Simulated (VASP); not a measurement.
## InP: single point with PBE

The system is InP.

```
In P
1.0
    -5.95979    5.95979    5.95979
     5.95979   -5.95979    5.95979
     5.95979    5.95979   -5.95979
In P
16 16
Direct
  0.50000 0.50000 0.00000
  0.50000 0.75000 0.75000
  0.50000 0.00000 0.50000
  0.75000 0.25000 0.00000
  0.50000 0.25000 0.25000
  0.75000 0.50000 0.75000
  0.75000 0.75000 0.50000
  0.00000 0.00000 0.00000
  0.75000 0.00000 0.25000
  0.00000 0.25000 0.75000
  0.00000 0.50000 0.50000
  0.25000 0.75000 0.00000
  0.00000 0.75000 0.25000
  0.25000 0.00000 0.75000
  0.25000 0.25000 0.50000
  0.25000 0.50000 0.25000
  0.25000 0.50000 0.00000
  0.25000 0.75000 0.75000
  0.25000 0.00000 0.50000
  0.50000 0.25000 0.00000
  0.25000 0.25000 0.25000
  0.50000 0.50000 0.75000
  0.50000 0.75000 0.50000
  0.75000 0.00000 0.00000
  0.50000 0.00000 0.25000
  0.75000 0.25000 0.75000
  0.75000 0.50000 0.50000
  0.00000 0.75000 0.00000
  0.75000 0.75000 0.25000
  0.00000 0.00000 0.75000
  0.00000 0.25000 0.50000
  0.00000 0.50000 0.25000
```

```yaml
Program: VASP 6.6.1
Task: single point
Functional: PBE
Potentials_or_basis: VASP PAW PBE potentials, release 64 (In_d, P)
Cutoff: 520 eV
k_mesh: 4 × 4 × 4, shifted
Occupations: gaussian, width 0.02 eV
Spin: no spin polarisation
```

```
Pressure               : 0.0 GPa
Band gap on the k mesh : 1.28 eV
```

Levels at points of the mesh, in eV from the valence-band top:
| k point | band 142 | band 143 | band 144 | band 145 | band 146 | band 147 |
| --- | --- | --- | --- | --- | --- | --- |
| (0.12, 0.12, 0.12) | -0.42 | -0.04 | -0.04 | 1.59 | 2.28 | 2.28 |

It took 12 min on 4 MPI ranks on Intel(R) Xeon(R) 6975P-C (Granite Rapids), on a shared host, peak memory 1.3 GiB a rank.

Caveat: spin-orbit coupling is left out, which moves the levels of the heavy elements; a shifted mesh leaves out Γ, where band edges can lie. A k mesh can miss the band edges.
